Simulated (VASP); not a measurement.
# NaCd (Fm-3m) in VASP: relaxation of cell and atoms with PBE

Aim: the relaxation of cell and atoms of NaCd with PBE.

Program: VASP 6.6.1. These are calculated values, not measurements. Logs are shortened: lines on timing, memory, paths and dates and some standing lists are left out, and cuts for length are marked.

### Step 1. The cell of the first run

It takes space group Fm-3m (No. 225, cubic). Conventional cell: a = 5.703 Å, b = 5.703 Å, c = 5.703 Å, α = 90.00°, β = 90.00°, γ = 90.00°. Na (site symmetry m-3m) has 6 Cd at 2.85 Å within 3.8 Å. Within 3.8 Å of Cd (site symmetry m-3m) lie 6 Na at 2.85 Å.

The cell was generated, and may not be a known phase.

### Step 2. Relaxation of cell and atoms, PBE

INCAR

```
SYSTEM = NaCd
  ALGO = Normal
  EDIFF = 1E-7
  EDIFFG = -0.04
  ENCUT = 500
  GGA = PE
  GGA_COMPAT = .FALSE.
  IBRION = 2
  ISIF = 3
  ISMEAR = 0
  LASPH = .TRUE.
  LCHARG = .FALSE.
  LREAL = .FALSE.
  LWAVE = .FALSE.
  NELM = 120
  NELMIN = 4
  NSW = 90
  PREC = Accurate
  SIGMA = 0.1
```

KPOINTS

```
k-points
0
G
  6 6 6
  0 0 0
```

POSCAR

```
NaCd
1.0
    0.0000000000      2.8513975000      2.8513975000
    2.8513975000      0.0000000000      2.8513975000
    2.8513975000      2.8513975000      0.0000000000
Na Cd
1 1
Direct
    0.5000000000      0.5000000000      0.5000000000
    0.0000000000      0.0000000000      0.0000000000
```

Potentials or basis: VASP PAW PBE potentials, release 64 (Na_pv, Cd).

Started as:

```console
> cat potpaw_PBE.64/Na_pv/POTCAR potpaw_PBE.64/Cd/POTCAR > POTCAR
> mpirun -np 1 vasp_std > vasp.out
```

OUTCAR:

```text
SYSTEM = NaCd
   EDIFF = 1E-7
   EDIFFG = -0.04
   ENCUT = 500
   GGA = PE
   IBRION = 2
   ISIF = 3
   ISMEAR = 0
   LASPH = .TRUE.
   LREAL = .FALSE.
   NELM = 120
   NELMIN = 4
   NSW = 90
   PREC = Accurate

 ion  position               nearest neighbor table
   1  0.500  0.500  0.500-   2 2.85   2 2.85   2 2.85   2 2.85   2 2.85   2 2.85
   2  0.000  0.000  0.000-   1 2.85   1 2.85   1 2.85   1 2.85   1 2.85   1 2.85

  LATTYP: Found a face centered cubic cell.
 ALAT       =     5.7027950000

  Lattice vectors:

 A1 = (   0.0000000000,   2.8513975000,   2.8513975000)
 A2 = (   2.8513975000,   0.0000000000,   2.8513975000)
 A3 = (   2.8513975000,   2.8513975000,   0.0000000000)

Analysis of symmetry for initial positions (statically):
=====================================================================
 Subroutine PRICEL returns:
 Original cell was already a primitive cell.

 Routine SETGRP: Setting up the symmetry group for a
 face centered cubic supercell.

 Subroutine GETGRP returns: Found 48 space group operations
 (whereof 48 operations were pure point group operations)
 out of a pool of 48 trial point group operations.

The static configuration has the point symmetry O_h .

Analysis of symmetry for dynamics (positions and initial velocities):
=====================================================================
 Subroutine PRICEL returns:
 Original cell was already a primitive cell.

 Routine SETGRP: Setting up the symmetry group for a
 face centered cubic supercell.

 Subroutine GETGRP returns: Found 48 space group operations
 (whereof 48 operations were pure point group operations)
 out of a pool of 48 trial point group operations.

The dynamic configuration has the point symmetry O_h .

 Subroutine INISYM returns: Found 48 space group operations
 (whereof 48 operations are pure point group operations),
 and found     1 'primitive' translations

----------------------------------------------------------------------------------------

                                     Primitive cell

  volume of cell :      46.3664

  direct lattice vectors                    reciprocal lattice vectors
     0.000000000  2.851397500  2.851397500    -0.175352612  0.175352612  0.175352612
     2.851397500  0.000000000  2.851397500     0.175352612 -0.175352612  0.175352612
     2.851397500  2.851397500  0.000000000     0.175352612  0.175352612 -0.175352612

  length of vectors
     4.032485016  4.032485016  4.032485016     0.303719634  0.303719634  0.303719634

  position of ions in fractional coordinates (direct lattice)
     0.500000000  0.500000000  0.500000000
     0.000000000  0.000000000  0.000000000

  ion indices of the primitive-cell ions
   primitive index   ion index
                 1           1
                 2           2

----------------------------------------------------------------------------------------

 KPOINTS: k-points

Automatic generation of k-mesh.
 Grid dimensions read from file:
 generate k-points for:    6    6    6

 Generating k-lattice:

  Cartesian coordinates                     Fractional coordinates (reciprocal lattice)
    -0.029225435  0.029225435  0.029225435     0.166666667  0.000000000  0.000000000
     0.029225435 -0.029225435  0.029225435     0.000000000  0.166666667  0.000000000
     0.029225435  0.029225435 -0.029225435     0.000000000  0.000000000  0.166666667

  Length of vectors
     0.050619939  0.050619939  0.050619939

  Shift w.r.t. Gamma in fractional coordinates (k-lattice)
     0.000000000  0.000000000  0.000000000

 Subroutine IBZKPT returns following result:
 ===========================================

 Found     16 irreducible k-points:

 Following reciprocal coordinates:
            Coordinates               Weight
  0.000000  0.000000  0.000000      1.000000
  0.166667  0.000000  0.000000      8.000000
  0.333333  0.000000  0.000000      8.000000
  0.500000  0.000000  0.000000      4.000000
  0.166667  0.166667  0.000000      6.000000
  0.333333  0.166667  0.000000     24.000000
[... 8 lines left out ...]
 -0.333333  0.333333  0.166667     24.000000
 -0.333333  0.500000  0.166667     12.000000
   k-points           NKPTS =     16   k-points in BZ     NKDIM =     16   number of bands    NBANDS=     13
   number of dos      NEDOS =    301   number of ions     NIONS =      2
   total plane-waves  NPLWV =  27000
   dimension x,y,z NGX =    30 NGY =   30 NGZ =   30
   dimension x,y,z NGXF=    60 NGYF=   60 NGZF=   60
   ions per type =               1   1
   NGX,Y,Z   is equivalent  to a cutoff of  12.37, 12.37, 12.37 a.u.
   NGXF,Y,Z  is equivalent  to a cutoff of  24.74, 24.74, 24.74 a.u.
 SYSTEM =  NaCd
   PREC   = accura    normal or accurate (medium, high low for compatibility)
   ISTART =      0    job   : 0-new  1-cont  2-samecut
   ICHARG =      2    charge: 1-file 2-atom 10-const
   ISPIN  =      1    spin polarized calculation?
   LNONCOLLINEAR =      F non collinear calculations
   LSORBIT =      F    spin-orbit coupling
   LASPH  =      T    aspherical Exc in radial PAW
   ENCUT  =  500.0 eV  36.75 Ry    6.06 a.u.   7.35  7.35  7.35*2*pi/ulx,y,z
   NELM   =    120;   NELMIN=  4; NELMDL= -5     # of ELM steps
   EDIFF  = 0.1E-06   stopping-criterion for ELM
   LREAL  =      F    real-space projection
   EDIFFG = -.4E-01   stopping-criterion for IOM
   NSW    =     90    number of steps for IOM
   IBRION =      2    ionic relax: 0-MD 1-quasi-New 2-CG
   NFREE  =      1    steps in history (QN), initial steepest desc. (CG)
   ISIF   =      3    stress and relaxation
   ISYM   =      2    0-nonsym 1-usesym 2-fastsym
   POTIM  = 0.5000    time-step for ionic-motion
   TEBEG  =    0.0;   TEEND  =   0.0 temperature during run
   PSTRESS=    0.0 pullay stress
   NELECT =      19.0000    total number of electrons
   NUPDOWN=      -1.0000    fix difference up-down
   EMIN   =  10.00;   EMAX   =-10.00  energy-range for DOS
   EFERMI =   0.00;   METHOD = LEGACY
   ISMEAR =     0;   SIGMA  =   0.10  broadening in eV -4-tet -1-fermi 0-gaus
   EFERMI_NEDOS =   21; number of points for ismear=-14 and -15
   IALGO  =     38    algorithm
   IMIX   =      4    mixing-type and parameters
     AMIX     =   0.40;   BMIX     =  1.00
     AMIX_MAG =   1.60;   BMIX_MAG =  1.00
  volume/ion in A,a.u.               =      23.18       156.45
  Fermi-wavevector in a.u.,A,eV,Ry     =   1.215976  2.297861 20.117536  1.478597
  Thomas-Fermi vector in A             =   2.351345
   LORBIT       =      0    0 simple, 1 ext, 2 COOP (PROOUT), +10 PAW based schemes
   GGA     = PE    functional components
   LHFCALC =     F    Hartree Fock is set to
   AEXX    =    0.0000 exact exchange contribution
   IVDW    =     0    specifies the selected vdW correction
   LEPSILON=     F    determine dielectric tensor
   LRPA    =     F    only Hartree local field effects (RPA)
 conjugate gradient relaxation of ions
 non-spin polarized calculation
 Gauss-broadening in eV      SIGMA  =   0.10
  energy-cutoff  :      500.00
  volume of cell :       46.37
 maximum number of plane-waves:      1243
 NGX is ok and might be reduce to    30

--------------------------------------- Ionic step        1  -------------------------------------------

 number of electron      18.9999994 magnetization

 Free energy of the ion-electron system (eV)
  ---------------------------------------------------
  ext. energy  EPLUGINS =         0.00000000
  ---------------------------------------------------
  free energy    TOTEN  =        -1.51353503 eV

  energy without entropy =       -1.50400565  energy(sigma->0) =       -1.50877034

------------------------ aborting loop because EDIFF is reached ----------------------------------------

  FORCE on cell =-STRESS in cart. coord.  units (eV):
  Direction    XX          YY          ZZ          XY          YZ          ZX
  --------------------------------------------------------------------------------------
  -------------------------------------------------------------------------------------
  Total        2.3980875      2.3980875      2.3980875     -0.0000000     -0.0000000      0.0000000
  in kB       82.8652272     82.8652272     82.8652272     -0.0000000     -0.0000000      0.0000000
  external PRESSURE =      82.8652272 kB  Pullay stress =       0.0000000 kB

 VOLUME and BASIS-vectors are now :
 -----------------------------------------------------------------------------
  energy-cutoff  :      500.00
  volume of cell :       46.37
      direct lattice vectors                 reciprocal lattice vectors
     0.000000000  2.851397500  2.851397500    -0.175352612  0.175352612  0.175352612
     2.851397500  0.000000000  2.851397500     0.175352612 -0.175352612  0.175352612
     2.851397500  2.851397500  0.000000000     0.175352612  0.175352612 -0.175352612

 POSITION                                       TOTAL-FORCE (eV/Angst)
 -----------------------------------------------------------------------------------
      2.85140      2.85140      2.85140        -0.000000      0.000000      0.000000
      0.00000      0.00000      0.00000         0.000000     -0.000000     -0.000000
 -----------------------------------------------------------------------------------
    total drift:                                0.000000      0.000000      0.000000

  FREE ENERGIE OF THE ION-ELECTRON SYSTEM (eV)
  ---------------------------------------------------
  free  energy   TOTEN  =        -1.5135350347 eV
[... 53 lines left out ...]
 VOLUME and BASIS-vectors are now :
 -----------------------------------------------------------------------------
  energy-cutoff  :      500.00
  volume of cell :       60.23
      direct lattice vectors                 reciprocal lattice vectors
    -0.000000000  3.111250639  3.111250639    -0.160707078  0.160707078  0.160707078
     3.111250639 -0.000000000  3.111250639     0.160707078 -0.160707078  0.160707078
     3.111250639  3.111250639  0.000000000     0.160707078  0.160707078 -0.160707078

 POSITION                                       TOTAL-FORCE (eV/Angst)
 -----------------------------------------------------------------------------------
      3.11125      3.11125      3.11125        -0.000000      0.000000     -0.000000
      0.00000     -0.00000      0.00000         0.000000     -0.000000      0.000000
 -----------------------------------------------------------------------------------
    total drift:                                0.000000      0.000000      0.000000

  FREE ENERGIE OF THE ION-ELECTRON SYSTEM (eV)
  ---------------------------------------------------
  free  energy   TOTEN  =        -1.8332529473 eV

  energy  without entropy=       -1.8247443953  energy(sigma->0) =       -1.82899867

--------------------------------------- Ionic step        4  -------------------------------------------

 number of electron      19.0000003 magnetization

 Free energy of the ion-electron system (eV)
  ---------------------------------------------------
  ext. energy  EPLUGINS =         0.00000000
  ---------------------------------------------------
  free energy    TOTEN  =        -1.83705384 eV

  energy without entropy =       -1.82838480  energy(sigma->0) =       -1.83271932

 E-fermi :   0.6439     XC(G=0):  -8.0441

 val. band max:        0.6265018949   @ k =   0.5000   0.3333   0.0000
 cond. band min:       0.6965538304   @ k =  -0.3333   0.3333   0.0000
 fundamental gap:      0.0700519355
 Fermi energy:         0.6439393022

 k-point     1 :       0.0000    0.0000    0.0000
  band No.  band energies     occupation
      1     -23.8060      2.00000
      2     -23.8060      2.00000
      3     -23.8060      2.00000
      4      -8.0111      2.00000
      5      -8.0111      2.00000
      6      -7.9979      2.00000
      7      -7.9979      2.00000
      8      -7.9979      2.00000
      9      -4.6667      2.00000
     10       5.9356      0.00000
     11       5.9356      0.00000
     12       5.9356      0.00000
     13       8.3955      0.00000

 k-point     2 :       0.1667    0.0000    0.0000
  band No.  band energies     occupation
      1     -23.8073      2.00000
      2     -23.8062      2.00000
      3     -23.8062      2.00000
      4      -8.0129      2.00000
      5      -8.0129      2.00000
      6      -7.9976      2.00000
      7      -7.9834      2.00000
      8      -7.9834      2.00000
      9      -4.3476      2.00000
     10       3.6865      0.00000
     11       5.5469      0.00000
     12       5.5469      0.00000
     13       7.5836      0.00000
[... 235 lines left out ...]
 VOLUME and BASIS-vectors are now :
 -----------------------------------------------------------------------------
  energy-cutoff  :      500.00
  volume of cell :       62.09
      direct lattice vectors                 reciprocal lattice vectors
    -0.000000000  3.142953088  3.142953088    -0.159086053  0.159086053  0.159086053
     3.142953088 -0.000000000  3.142953088     0.159086053 -0.159086053  0.159086053
     3.142953088  3.142953088  0.000000000     0.159086053  0.159086053 -0.159086053

 POSITION                                       TOTAL-FORCE (eV/Angst)
 -----------------------------------------------------------------------------------
      3.14295      3.14295      3.14295        -0.000000      0.000000     -0.000000
      3.14295      6.28591      3.14295         0.000000     -0.000000      0.000000
 -----------------------------------------------------------------------------------
    total drift:                                0.000000      0.000000      0.000000

  FREE ENERGIE OF THE ION-ELECTRON SYSTEM (eV)
  ---------------------------------------------------
  free  energy   TOTEN  =        -1.8370538424 eV

  energy  without entropy=       -1.8283848043  energy(sigma->0) =       -1.83271932

 reached required accuracy - stopping structural energy minimisation
```

It took 22 s on 1 thread of Intel Xeon 8481C, shared host; peak memory 0.17 GiB.

Results:

```
Free energy                           : -1.8371 eV
Relaxed volume                        : 31.05 Å³/atom
Relaxed cell                          : a = 4.445 Å, b = 4.445 Å, c = 4.445 Å, α = 60.00°, β = 60.00°, γ = 60.00°
Space group after relaxing (to 0.1 Å) : Fm-3m (No. 225)
Energy gained by relaxing             : 161.8 meV/atom
Ionic steps                           : 4
Pressure after relaxing               : 0.1 GPa
Band gap on the k mesh                : zero (an odd number of electrons rules out a gap without spin polarisation)
```

Step by step:
| step | energy change (eV) | largest force (eV/Å) | pressure (GPa) | volume (Å³) |
| --- | --- | --- | --- | --- |
| 1 | 0.0000 | 0.0000 | 8.29 | 46.37 |
| 2 | -0.2698 | 0.0000 | 2.56 | 54.89 |
| 3 | -0.3197 | 0.0000 | 0.58 | 60.23 |
| 4 | -0.3235 | 0.0000 | 0.08 | 62.09 |

Final structure:
```
Na Cd
1.0
     0.00000    3.14295    3.14295
     3.14295    0.00000    3.14295
     3.14295    3.14295    0.00000
Na Cd
1 1
Direct
  0.50000 0.50000 0.50000
  0.00000 0.00000 0.00000
```

Levels at points of the mesh, in eV from the Fermi level:
```csv
k point,band 7,band 8,band 9,band 10,band 11,band 12
"(0.00, 0.00, 0.00)",-8.64,-8.64,-5.31,5.29,5.29,5.29
"(0.50, 0.00, 0.00)",-8.58,-8.58,-3.08,-1.31,4.22,4.22
"(0.50, 0.50, 0.00)",-8.56,-8.56,-2.28,-0.69,2.39,2.39
```

Caveat: the volume moved by over 15 % at a fixed basis, so the end points are rough.

The gap in the log of VASP goes by the Fermi energy; the results here count the filled bands.